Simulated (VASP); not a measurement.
Runs of VASP 6.6.1 on Cr. The structure is that of space group Fm-3m (No. 225), or close to it. The cells are those of the table. This isn't the form of Cr at room conditions, which is bcc.

```tsv
cell	k mesh	gap on the mesh (eV)	pressure (GPa)
a = 2.612 Å, angles 60.0°, 1 atom	26 × 26 × 26	none	(a)
a = 2.562 Å, angles 60.0°, 1 atom	26 × 26 × 26	none	-0.7
a = 2.596 Å, angles 60.0°, 1 atom	26 × 26 × 26	none	-9.2
a = 2.579 Å, angles 60.0°, 1 atom	26 × 26 × 26	none	-5.2
a = 2.510 Å, angles 60.0°, 1 atom	52 × 52 × 52	none	15.8
a = 2.528 Å, angles 60.0°, 1 atom	52 × 52 × 52	none	(b)
```

Alike in all rows: task single point; level PBE; potentials or basis VASP PAW PBE potentials, release 64 (Cr_pv); no spin polarisation; cutoff (eV) 500; smearing fermi-dirac 0.0612256 eV.

Estimate the missing entries.

(a) -12.8; (b) 9.7.

Caveats: the run has no spin polarisation; the cell stands under tension (at least some runs); the cell stands under pressure (at least some runs).

A gap of «none» marks levels without a gap at the run's occupations.

Time and hardware: 6 timed runs behind this (PBE single point) took 25 s to 2.9 min of wall time each (median 27 s), on one MPI rank of AMD EPYC 9R45 (Zen 5) or Intel Xeon 6975P-C (Granite Rapids). Launch command: `mpirun -np 1 vasp_std > vasp.out`. The hosts were shared with other jobs, which can slow a run.
